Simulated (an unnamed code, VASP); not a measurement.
**CdF2: VASP beside the unnamed code**

```
Cd F
1.0
     0.00000    2.68258    2.68258
     2.68258    0.00000    2.68258
     2.68258    2.68258    0.00000
Cd F
1 2
Direct
  0.00000 0.00000 0.00000
  0.25000 0.25000 0.25000
  0.75000 0.75000 0.75000
```

Alike in both runs: task single point; functional PBE-based screened hybrid with a share of 0.75 of exact exchange and HFSCREEN = 0.1; k mesh 4 × 4 × 4; no spin polarisation.

```csv
,VASP,unnamed code
version,VASP 6.6.1,unnamed code
potentials or method,"VASP PAW PBE potentials, release 64 (Cd, F)",plane waves
plane-wave cutoff (eV),520,420
occupations,"gaussian, width 0.01 eV",fixed
valence electrons in the cell,26,34
```

The unnamed code gave:

* gap on the k mesh at the Fermi level (eV): 11.07
* pressure (GPa): -2.9

**Question.** What did VASP give for the same quantities?

**Answer.** gap on the k mesh at the Fermi level (eV): 10.99; pressure (GPa): -1.9.

VASP's potentials were made for PBE, not for PBE-based screened hybrid. VASP's potentials hold 26 valence electrons a cell and the unnamed code's 34, so a difference there can come from the potentials and not from the codes. The unnamed code's warnings: stress exchange threshold loose, stress scf threshold loose.

The k mesh is coarse, so the values compare programs but aren't converged.

Time and hardware:

- unnamed code: 8.3 s of wall time on 4 threads (processor not recorded), started by `dft run input.yaml --threads 4 --pin off --max-ram 3686MiB --backend cpu --events-out ev --progress --plain --runs-dir out`.

Each time is that of a single run on a host shared with other jobs, which can slow it. A run may also have computed things that aren't shown. The unnamed code was a development build.
